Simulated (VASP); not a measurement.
A run of VASP 6.6.1:

The input INCAR:

```
SYSTEM = Li2B3
PREC = Accurate ; ENCUT = 750
EDIFF = 1E-7 ; ISMEAR = 0
SIGMA = 0.2 ; LREAL = .FALSE.
LASPH = .TRUE. ; NELM = 120
ALGO = Normal ; ISIF = 3
LWAVE = .FALSE. ; LCHARG = .FALSE.
GGA = PE ; IBRION = 2
NSW = 36 ; EDIFFG = -0.08
GGA_COMPAT = .FALSE. ; NELMIN = 4
```

File KPOINTS:

```
regular mesh
0
G
  6 6 3
  0 0 0
```

The input POSCAR:

```
Li2B3
1.0
    3.2221626300      0.0000000000      0.0000000000
   -1.6110813100      2.7904746900      0.0000000000
    0.0000000000      0.0000000000      5.3757558400
Li B
2 3
Direct
    0.0000000000      0.0000000000      0.3082751100
    0.0000000000      0.0000000000      0.6917248900
    0.3333333300      0.6666666700      0.0000000000
    0.6666666700      0.3333333300      0.0000000000
    0.0000000000      0.0000000000      0.0000000000
```

Potentials or basis: VASP PAW PBE potentials, release 64 (Li_sv, B).

Run with:

```console
$ cat potpaw_PBE.64/Li_sv/POTCAR potpaw_PBE.64/B/POTCAR > POTCAR
$ mpirun -np 1 vasp_std > vasp.out
```

Hardware: 1 thread of Intel Xeon 8481C, on a shared host.

Estimate the wall time of this run.

Wall time 110 s on 1 thread of Intel Xeon 8481C, on a shared host, peak memory 0.19 GiB. Counts: scf iterations 110, k points 14, ion steps 12.
